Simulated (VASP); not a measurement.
# Ge2Sb2Te in VASP: notebook

Ge2Sb2Te is run at these levels: PBE; tasks: single point, relaxation of cell and atoms.

Everything below comes from runs of VASP 6.6.1. Logs are shortened: lines on timing, memory, paths and dates and some standing lists are left out, and cuts for length are marked.

### 1 The cell of the first run

Symmetry: Fmmm, No. 69, orthorhombic system. The conventional cell has a = 6.057 Å, b = 6.124 Å, c = 13.499 Å, α = 90.00°, β = 90.00°, γ = 90.00°. Ge (site symmetry mm2) has 4 Sb at 2.62 Å and 4 Te at 3.56 to 3.59 Å within 3.6 Å. Sb (site symmetry 222) has 4 Ge at 2.62 Å and 4 Sb at 3.03 to 3.06 Å within 3.5 Å. Within 4.9 Å of Te (site symmetry mmm) lie 10 Ge at 3.56 to 4.88 Å and 8 Sb at 4.00 Å and 4 Te at 4.31 Å.

The cell was generated, and may not be a known phase.

### 2 Single point, PBE

INCAR

```
SYSTEM = Ge2Sb2Te
PREC = Accurate ; ENCUT = 520
EDIFF = 1E-6 ; ISMEAR = 0
SIGMA = 0.1 ; LREAL = .FALSE.
LASPH = .TRUE. ; NELM = 80
ALGO = Normal ; ISIF = 2
LWAVE = .FALSE. ; LCHARG = .TRUE.
GGA = PE ; LELF = .TRUE.
LVHAR = .TRUE. ; NBANDS = 30
```

KPOINTS

```
regular mesh
0
G
  4 4 4
  0 0 0
```

POSCAR

```
Ge2Sb2Te
1.0
    0.0000000000      3.0619506300      6.7495969200
    3.0285772300      0.0000000000      6.7495969200
    3.0285772300      3.0619506300      0.0000000000
Ge Sb Te
2 2 1
Direct
    0.3612000000      0.3612000000      0.6388000000
    0.6388000000      0.6388000000      0.3612000000
    0.7500000000      0.7500000000      0.7500000000
    0.2500000000      0.2500000000      0.2500000000
    0.0000000000      0.0000000000      0.0000000000
```

Potentials or basis: VASP PAW PBE potentials, release 64 (Ge_d, Sb, Te).

Started as:

```sh
> cat potpaw_PBE.64/Ge_d/POTCAR potpaw_PBE.64/Sb/POTCAR potpaw_PBE.64/Te/POTCAR > POTCAR
> mpirun -np 1 vasp_std > vasp.out
```

OUTCAR:

```text
SYSTEM = Ge2Sb2Te
   PREC = Accurate
   ENCUT = 520
   EDIFF = 1E-6
   ISMEAR = 0
   LREAL = .FALSE.
   LASPH = .TRUE.
   NELM = 80
   ISIF = 2
   GGA = PE

 ion  position               nearest neighbor table
   1  0.361  0.361  0.639-   3 2.62   3 2.62   4 2.62   4 2.62
   2  0.639  0.639  0.361-   4 2.62   4 2.62   3 2.62   3 2.62
   3  0.750  0.750  0.750-   1 2.62   1 2.62   2 2.62   2 2.62   4 3.03   4 3.03   4 3.06   4 3.06

   4  0.250  0.250  0.250-   2 2.62   2 2.62   1 2.62   1 2.62   3 3.03   3 3.03   3 3.06   3 3.06

   5  0.000  0.000  0.000-

  LATTYP: Found a face centered orthorhombic cell.
 ALAT       =     6.0571544600
 B/A-ratio  =     1.0110194978
 C/A-ratio  =     2.2286362234

  Lattice vectors:

 A1 = (   0.0000000000,   3.0619506300,   6.7495969200)
 A2 = (   3.0285772300,   0.0000000000,   6.7495969200)
 A3 = (   3.0285772300,   3.0619506300,   0.0000000000)

Analysis of symmetry for initial positions (statically):
=====================================================================
 Subroutine PRICEL returns:
 Original cell was already a primitive cell.

 Routine SETGRP: Setting up the symmetry group for a
 face centered orthorhombic supercell.

 Subroutine GETGRP returns: Found  8 space group operations
 (whereof  8 operations were pure point group operations)
 out of a pool of  8 trial point group operations.

The static configuration has the point symmetry D_2h.

Analysis of symmetry for dynamics (positions and initial velocities):
=====================================================================
 Subroutine PRICEL returns:
 Original cell was already a primitive cell.

 Routine SETGRP: Setting up the symmetry group for a
 face centered orthorhombic supercell.

 Subroutine GETGRP returns: Found  8 space group operations
 (whereof  8 operations were pure point group operations)
 out of a pool of  8 trial point group operations.

The dynamic configuration has the point symmetry D_2h.

 Subroutine INISYM returns: Found  8 space group operations
 (whereof  8 operations are pure point group operations),
 and found     1 'primitive' translations

----------------------------------------------------------------------------------------

                                     Primitive cell

  volume of cell :     125.1828

  direct lattice vectors                    reciprocal lattice vectors
     0.000000000  3.061950630  6.749596920    -0.165094023  0.163294599  0.074078498
     3.028577230  0.000000000  6.749596920     0.165094023 -0.163294599  0.074078498
     3.028577230  3.061950630  0.000000000     0.165094023  0.163294599 -0.074078498

  length of vectors
     7.411653003  7.397927995  4.306718205     0.243739177  0.243739177  0.243739177

  position of ions in fractional coordinates (direct lattice)
     0.361200000  0.361200000  0.638800000
     0.638800000  0.638800000  0.361200000
     0.750000000  0.750000000  0.750000000
     0.250000000  0.250000000  0.250000000
     0.000000000  0.000000000  0.000000000

  ion indices of the primitive-cell ions
   primitive index   ion index
                 1           1
                 2           2
                 3           3
                 4           4
                 5           5

----------------------------------------------------------------------------------------

 KPOINTS: regular mesh

Automatic generation of k-mesh.
 Grid dimensions read from file:
 generate k-points for:    4    4    4

 Generating k-lattice:

  Cartesian coordinates                     Fractional coordinates (reciprocal lattice)
    -0.041273506  0.040823650  0.018519624     0.250000000  0.000000000 -0.000000000
     0.041273506 -0.040823650  0.018519624     0.000000000  0.250000000  0.000000000
     0.041273506  0.040823650 -0.018519624    -0.000000000  0.000000000  0.250000000

  Length of vectors
     0.060934794  0.060934794  0.060934794

  Shift w.r.t. Gamma in fractional coordinates (k-lattice)
     0.000000000  0.000000000  0.000000000

 Subroutine IBZKPT returns following result:
 ===========================================

 Found     18 irreducible k-points:

 Following reciprocal coordinates:
            Coordinates               Weight
  0.000000  0.000000  0.000000      1.000000
  0.250000 -0.000000  0.000000      8.000000
  0.500000 -0.000000  0.000000      4.000000
  0.250000  0.250000  0.000000      2.000000
  0.500000  0.250000  0.000000      8.000000
 -0.250000  0.250000  0.000000      4.000000
[... 10 lines left out ...]
 -0.250000  0.250000  0.500000      2.000000
  0.000000  0.500000  0.500000      1.000000
   k-points           NKPTS =     18   k-points in BZ     NKDIM =     18   number of bands    NBANDS=     30
   number of dos      NEDOS =    301   number of ions     NIONS =      5
   total plane-waves  NPLWV = 100352
   dimension x,y,z NGX =    56 NGY =   56 NGZ =   32
   dimension x,y,z NGXF=   112 NGYF=  112 NGZF=   64
   ions per type =               2   2   1
   NGX,Y,Z   is equivalent  to a cutoff of  12.56, 12.58, 12.35 a.u.
   NGXF,Y,Z  is equivalent  to a cutoff of  25.12, 25.17, 24.70 a.u.
 SYSTEM =  Ge2Sb2Te
   PREC   = accura    normal or accurate (medium, high low for compatibility)
   ISTART =      0    job   : 0-new  1-cont  2-samecut
   ICHARG =      2    charge: 1-file 2-atom 10-const
   ISPIN  =      1    spin polarized calculation?
   LNONCOLLINEAR =      F non collinear calculations
   LSORBIT =      F    spin-orbit coupling
   LASPH  =      T    aspherical Exc in radial PAW
   ENCUT  =  520.0 eV  38.22 Ry    6.18 a.u.  13.78 13.76  8.01*2*pi/ulx,y,z
   NELM   =     80;   NELMIN=  2; NELMDL= -5     # of ELM steps
   EDIFF  = 0.1E-05   stopping-criterion for ELM
   LREAL  =      F    real-space projection
   EDIFFG = 0.1E-04   stopping-criterion for IOM
   NSW    =      0    number of steps for IOM
   IBRION =     -1    ionic relax: 0-MD 1-quasi-New 2-CG
   NFREE  =      0    steps in history (QN), initial steepest desc. (CG)
   ISIF   =      2    stress and relaxation
   ISYM   =      2    0-nonsym 1-usesym 2-fastsym
   POTIM  = 0.5000    time-step for ionic-motion
   TEBEG  =    0.0;   TEEND  =   0.0 temperature during run
   PSTRESS=    0.0 pullay stress
   NELECT =      44.0000    total number of electrons
   NUPDOWN=      -1.0000    fix difference up-down
   EMIN   =  10.00;   EMAX   =-10.00  energy-range for DOS
   EFERMI =   0.00;   METHOD = LEGACY
   ISMEAR =     0;   SIGMA  =   0.10  broadening in eV -4-tet -1-fermi 0-gaus
   EFERMI_NEDOS =   21; number of points for ismear=-14 and -15
   IALGO  =     38    algorithm
   IMIX   =      4    mixing-type and parameters
     AMIX     =   0.40;   BMIX     =  1.00
     AMIX_MAG =   1.60;   BMIX_MAG =  1.00
  volume/ion in A,a.u.               =      25.04       168.96
  Fermi-wavevector in a.u.,A,eV,Ry     =   1.155343  2.183281 18.161285  1.334817
  Thomas-Fermi vector in A             =   2.291972
   LORBIT       =      0    0 simple, 1 ext, 2 COOP (PROOUT), +10 PAW based schemes
   GGA     = PE    functional components
   LHFCALC =     F    Hartree Fock is set to
   AEXX    =    0.0000 exact exchange contribution
   IVDW    =     0    specifies the selected vdW correction
   LEPSILON=     F    determine dielectric tensor
   LRPA    =     F    only Hartree local field effects (RPA)
 non-spin polarized calculation
 Gauss-broadening in eV      SIGMA  =   0.10
  energy-cutoff  :      520.00
  volume of cell :      125.18
 maximum number of plane-waves:      3404
   NGX = 27   NGY = 27   NGZ = 17

 number of electron      44.0000003 magnetization

 Free energy of the ion-electron system (eV)
  ---------------------------------------------------
  ext. energy  EPLUGINS =         0.00000000
  ---------------------------------------------------
  free energy    TOTEN  =       -16.82544358 eV

  energy without entropy =      -16.80404177  energy(sigma->0) =      -16.81474267

 E-fermi :   6.8374     XC(G=0): -10.1059

 val. band max:        6.8250546034   @ k =  -0.2500   0.0000   0.2500
 cond. band min:       6.8424525927   @ k =  -0.2500   0.2500   0.0000
 fundamental gap:      0.0173979893
 Fermi energy:         6.8374387278

 k-point     1 :       0.0000    0.0000    0.0000
  band No.  band energies     occupation
      1     -17.6689      2.00000
      2     -17.6675      2.00000
      3     -17.6648      2.00000
      4     -17.6631      2.00000
      5     -17.6563      2.00000
      6     -17.6562      2.00000
[... 22 lines left out ...]
     29      11.4374      0.00000
     30      11.6133      0.00000

 k-point     2 :       0.2500   -0.0000    0.0000
  band No.  band energies     occupation
      1     -17.6703      2.00000
      2     -17.6673      2.00000
      3     -17.6667      2.00000
      4     -17.6641      2.00000
      5     -17.6565      2.00000
      6     -17.6539      2.00000
[... 22 lines left out ...]
     29      11.1755      0.00000
     30      11.6191      0.00000

 k-point     3 :       0.5000   -0.0000    0.0000
  band No.  band energies     occupation
      1     -17.6708      2.00000
      2     -17.6696      2.00000
      3     -17.6663      2.00000
      4     -17.6651      2.00000
      5     -17.6568      2.00000
      6     -17.6532      2.00000
[... 22 lines left out ...]
     29      11.6538      0.00000
     30      12.4971      0.00000

 k-point     4 :       0.2500    0.2500    0.0000
  band No.  band energies     occupation
      1     -17.6696      2.00000
      2     -17.6681      2.00000
      3     -17.6642      2.00000
      4     -17.6624      2.00000
      5     -17.6571      2.00000
      6     -17.6564      2.00000
[... 418 lines left out ...]
     29      13.8663      0.00000
     30      14.2134      0.00000

 k-point    17 :      -0.2500    0.2500    0.5000
  band No.  band energies     occupation
      1     -17.6759      2.00000
      2     -17.6741      2.00000
      3     -17.6643      2.00000
      4     -17.6626      2.00000
      5     -17.6561      2.00000
      6     -17.6519      2.00000
[... 22 lines left out ...]
     29      14.0844      0.00000
     30      14.1801      0.00000

 k-point    18 :       0.0000    0.5000    0.5000
  band No.  band energies     occupation
      1     -17.6752      2.00000
      2     -17.6746      2.00000
      3     -17.6649      2.00000
      4     -17.6620      2.00000
      5     -17.6561      2.00000
      6     -17.6520      2.00000
[... 22 lines left out ...]
     29      13.8848      0.00000
     30      14.0862      0.00000

------------------------ aborting loop because EDIFF is reached ----------------------------------------

  FORCE on cell =-STRESS in cart. coord.  units (eV):
  Direction    XX          YY          ZZ          XY          YZ          ZX
  --------------------------------------------------------------------------------------
  -------------------------------------------------------------------------------------
  Total       13.6238671     14.1236299      8.2755604      0.0000000      0.0000000      0.0000000
  in kB      174.3678088    180.7641243    105.9164283      0.0000000      0.0000000      0.0000000
  external PRESSURE =     153.6827871 kB  Pullay stress =       0.0000000 kB

 VOLUME and BASIS-vectors are now :
 -----------------------------------------------------------------------------
  energy-cutoff  :      520.00
  volume of cell :      125.18
      direct lattice vectors                 reciprocal lattice vectors
     0.000000000  3.061950630  6.749596920    -0.165094023  0.163294599  0.074078498
     3.028577230  0.000000000  6.749596920     0.165094023 -0.163294599  0.074078498
     3.028577230  3.061950630  0.000000000     0.165094023  0.163294599 -0.074078498

 POSITION                                       TOTAL-FORCE (eV/Angst)
 -----------------------------------------------------------------------------------
      3.02858      3.06195      4.87591         0.000000      0.000000      3.587320
      3.02858      3.06195      8.62329         0.000000      0.000000     -3.587320
      4.54287      4.59293     10.12440         0.000000      0.000000      0.000000
      1.51429      1.53098      3.37480        -0.000000     -0.000000     -0.000000
      0.00000      0.00000      0.00000         0.000000      0.000000     -0.000000
 -----------------------------------------------------------------------------------
    total drift:                                0.000000      0.000000      0.000000

  FREE ENERGIE OF THE ION-ELECTRON SYSTEM (eV)
  ---------------------------------------------------
  free  energy   TOTEN  =       -16.8254435767 eV

  energy  without entropy=      -16.8040417687  energy(sigma->0) =      -16.81474267
```

It took 51 s on 1 thread of Intel Xeon 6975P-C (Granite Rapids), shared host; peak memory 0.32 GiB.

Results:

```
Free energy            : -16.8254 eV
Pressure               : 15.4 GPa
Largest force          : 3.587 eV/Å
Band gap on the k mesh : zero (bands 22 and 23 overlap by 0.98 eV)
```

Forces on the atoms (eV/Å):
```
Ge   0.000  0.000  3.587
Ge   0.000  0.000 -3.587
Sb   0.000  0.000  0.000
Sb   0.000  0.000  0.000
Te   0.000  0.000  0.000
```

Caveat: the k points lie up to 0.38 Å⁻¹ apart, too coarse for converged energies and pressures of a metal; spin-orbit coupling is left out, which moves the levels of the heavy elements; forces of over 1 eV/Å act on the atoms, so gaps and moduli don't describe the material at rest.

(Part 1 of 3 ends here.)

The gap in the log of VASP goes by the Fermi energy; the results here count the filled bands.